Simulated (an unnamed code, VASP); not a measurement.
## Two plane-wave programs on BeS

File INCAR:

```
SYSTEM = BeS
  ALGO = Normal
  EDIFF = 1E-6
  ENCUT = 600
  GGA = PE
  GGA_COMPAT = .False.
  ISIF = 2
  ISMEAR = 0
  LASPH = .True.
  LCHARG = .True.
  LELF = .True.
  LREAL = .False.
  LVHAR = .True.
  LWAVE = .False.
  NBANDS = 11
  NELM = 120
  PREC = Accurate
  SIGMA = 0.02
```

File KPOINTS:

```
k-points
0
Gamma
  8 8 8
  0 0 0
```

File POSCAR:

```
BeS
1.0
    0.0000000000      2.4118807500      2.4118807500
    2.3148807500      0.0970000000      2.3148807500
    2.4118807500      2.4118807500      0.0000000000
Be S
1 1
Direct
   -0.0071424776      0.0214274327     -0.0071424776
    0.7571424776      0.7285725673      0.7571424776
```

Input for the unnamed code:

```yaml
crystal:
  lattice:
    - [0.0, 2.41188075, 2.41188075]
    - [2.31488075, 0.097, 2.31488075]
    - [2.41188075, 2.41188075, 0.0]
  atoms:
    - { symbol: Be, position: [-0.0071424776, 0.0214274327, -0.0071424776] }
    - { symbol: S, position: [0.7571424776, 0.7285725673, 0.7571424776] }
basis:
  ecutwfc: 420
kpoints:
  mp_grid: { grid: [8, 8, 8] }
hamiltonian:
  xc: pbe
scf:
  occupations: { method: gaussian, width: 0.02 }
output:
  forces: true
  stress: true
  eigenvalues: true
```

Alike in both runs: task single point; functional PBE; k mesh 8 × 8 × 8; occupations gaussian, width 0.02 eV; no spin polarisation.

|  | VASP | unnamed code |
| --- | --- | --- |
| version | VASP 6.6.1 | unnamed code |
| potentials or method | VASP PAW PBE potentials, release 64 (Be, S), cutoff 600 eV | scalar-relativistic, plane waves, PAW |
| valence electrons in the cell | 8 | 8 |

|  | VASP | unnamed code | unnamed code less VASP |
| --- | --- | --- | --- |
| gap on the k mesh at the Fermi level (eV) | 2.77 | 2.77 | -0.005 |
| least direct gap on the mesh (eV) | 5.03 | 5.01 | -0.024 |
| pressure (GPa) | 14.1 | 14.1 | -0.01 |
| traceless stress, the component that is largest in VASP (GPa) | -10.57 | -10.58 | -0.008 |
| rms of the force components (eV/Å) | 1.490 | 1.496 | +0.0055 |

Atom by atom the forces differ by 0.006 eV/Å (rms over components).
